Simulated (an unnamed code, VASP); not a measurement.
TaV in VASP and in the unnamed code

File INCAR:

```
SYSTEM = TaV
ALGO = Normal ; EDIFF = 1E-6
ENCUT = 500 ; GGA = PE
GGA_COMPAT = .False. ; ISIF = 2
ISMEAR = -1 ; ISPIN = 2
LASPH = .True. ; LCHARG = .False.
LMAXMIX = 4 ; LORBIT = 11
LREAL = .False. ; LWAVE = .False.
MAGMOM = 0 2 ; NBANDS = 23
NELM = 200 ; PREC = Accurate
SIGMA = 0.08
```

KPOINTS

```
k-points
0
Gamma
  12 12 8
  0 0 0
```

File POSCAR:

```
TaV
1.0
    1.4915281558     -2.1423485341      0.0000000000
    1.4915281558      2.1423485341      0.0000000000
    0.0000000000      0.0000000000      4.0301625481
Ta V
1 1
Direct
    0.0000000000      0.0000000000      0.0000000000
    0.5000000000      0.5000000000      0.5000000000
```

Input for the unnamed code:

```yaml
crystal:
  lattice:
    - [1.4915281558, -2.1423485341, 0.0]
    - [1.4915281558, 2.1423485341, 0.0]
    - [0.0, 0.0, 4.0301625481]
  atoms:
    - { symbol: Ta, position: [0.0, 0.0, 0.0] }
    - { symbol: V, position: [0.5, 0.5, 0.5], spin: 2.0 }
magnetization:
  spin_polarized: true
kpoints:
  mp_grid: { grid: [12, 12, 8] }
scf:
  occupations: { method: fermi_dirac, width: 0.08 }
  lower_state_search: "off"
hamiltonian:
  xc: pbe
  pseudopotentials: { kind: paw }
output:
  forces: true
  stress: true
  eigenvalues: true
  populations: true
  write_density: true
  write_potential: true
  elf: true
  volumetric_format: npy
```

Change from the starting cell: volume scaled by 0.8, PAW files.

Alike in both runs: task single point; functional PBE; k mesh 12 × 12 × 8; occupations fermi-dirac, width 0.08 eV; collinear spin.

```csv
,VASP,unnamed code
version,VASP 6.6.1,unnamed code
potentials or method,"VASP PAW PBE potentials, release 64 (Ta_pv, V_sv)","PAW with the unnamed code's default frozen-core files, scalar-relativistic"
plane-wave cutoff (eV),500,420
valence electrons in the cell,24,26
```

|  | VASP | unnamed code | unnamed code less VASP |
| --- | --- | --- | --- |
| pressure (GPa) | 61.6 | 60.9 | -0.68 |
| traceless stress, the component that is largest in VASP (GPa) | -1.32 | -1.33 | -0.008 |
| net moment per atom (μB) | 0.00 | 0.00 | 0.000 |

Both programs put the cell under a high pressure, so it lies far from rest at this level. The functional is the same, so the differences come from potentials, cutoffs and numerics. VASP's potentials hold 24 valence electrons a cell and the unnamed code's 26, so a difference there can come from the potentials and not from the codes. The unnamed code's warnings: seeded moment not kept.

Neither program's run includes spin-orbit coupling. Noted on VASP's run: the cell as given lies far from equilibrium.

Cost of the runs:

|  | VASP | unnamed code |
| --- | --- | --- |
| wall time | not given | 34 s |
| run on | 1 core | 1 thread |
| processor | Intel Xeon 8259CL | Arm Neoverse V1 |
| launch command | `mpirun -np 1 vasp_std > vasp.out` | `dft run input.yaml --threads 1 --pin off --max-ram 3072MiB --backend cpu --events-out ev --progress --plain --runs-dir out` |

Each run was timed once on a host shared with other jobs, which can slow it. A run may also have computed things that aren't shown. The unnamed code was a development build.
